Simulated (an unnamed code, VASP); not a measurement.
**Ag2O: VASP beside the unnamed code**

Contents of POSCAR:

```
Ag2O
1.0
    4.8493961741      0.0000000000      0.0000000000
    0.0000000000      4.8493961741      0.0000000000
    0.0000000000      0.0000000000      4.8493961741
Ag O
4 2
Direct
    0.2500000000      0.2500000000      0.2500000000
    0.2500000000      0.7500000000      0.7500000000
    0.7500000000      0.7500000000      0.2500000000
    0.7500000000      0.2500000000      0.7500000000
    0.0000000000      0.0000000000      0.0000000000
    0.5000000000      0.5000000000      0.5000000000
```

INCAR.step1

```
ALGO = Normal ; EDIFF = 1E-5
ENCUT = 660 ; GGA = PE
GGA_COMPAT = False ; ISMEAR = -1
LASPH = True ; LCHARG = False
LREAL = False ; LWAVE = True
NBANDS = 37 ; NELM = 120
PREC = Accurate ; SIGMA = 0.02
```

INCAR.step2

```
ALGO = Normal ; EDIFF = 1E-6
ENCUT = 660 ; GGA_COMPAT = False
ISIF = 2 ; ISMEAR = -1
ISTART = 1 ; LASPH = True
LCHARG = False ; LMIXTAU = True
LREAL = False ; LWAVE = False
METAGGA = R2SCAN ; NBANDS = 37
NELM = 120 ; PREC = Accurate
SIGMA = 0.02
```

KPOINTS

```
k-points
0
Gamma
  4 4 4
```

Input for the unnamed code:

```yaml
crystal:
  lattice:
    - [4.8493961741, 0.0, 0.0]
    - [0.0, 4.8493961741, 0.0]
    - [0.0, 0.0, 4.8493961741]
  atoms:
    - { symbol: Ag, position: [0.25, 0.25, 0.25] }
    - { symbol: Ag, position: [0.25, 0.75, 0.75] }
    - { symbol: Ag, position: [0.75, 0.75, 0.25] }
    - { symbol: Ag, position: [0.75, 0.25, 0.75] }
    - { symbol: O, position: [0.0, 0.0, 0.0] }
    - { symbol: O, position: [0.5, 0.5, 0.5] }
kpoints:
  mp_grid: { grid: [4, 4, 4] }
hamiltonian:
  xc: r2scan
scf:
  occupations: { method: fermi_dirac, width: 0.02 }
  n_extra_bands: 5
output:
  forces: true
  stress: true
  eigenvalues: true
```

Alike in both runs: task single point; functional r2SCAN; k mesh 4 × 4 × 4; occupations fermi-dirac, width 0.02 eV; no spin polarisation.

```csv
,VASP,unnamed code
version,VASP 6.6.1,unnamed code
potentials or method,"VASP PAW PBE potentials, release 64 (Ag, O)","plane waves, PAW"
plane-wave cutoff (eV),660,500
valence electrons in the cell,56,88
```

```tsv
	VASP	unnamed code	unnamed code less VASP
pressure (GPa)	-4.3	-4.1	+0.16
```

VASP's potentials were made for PBE, not for r2SCAN. VASP's potentials hold 56 valence electrons a cell and the unnamed code's 88, so a difference there can come from the potentials and not from the codes.

How long it took:

- unnamed code: 3.7 s of wall time on 2 threads of an Arm Neoverse V2, started by `dft run input.yaml --threads 2 --pin off --max-ram 3686MiB --backend cpu --events-out ev --progress --plain --runs-dir out`.

Each run was timed once on a host shared with other jobs, which can slow it. A run may also have computed things that aren't shown. The unnamed code was a development build.
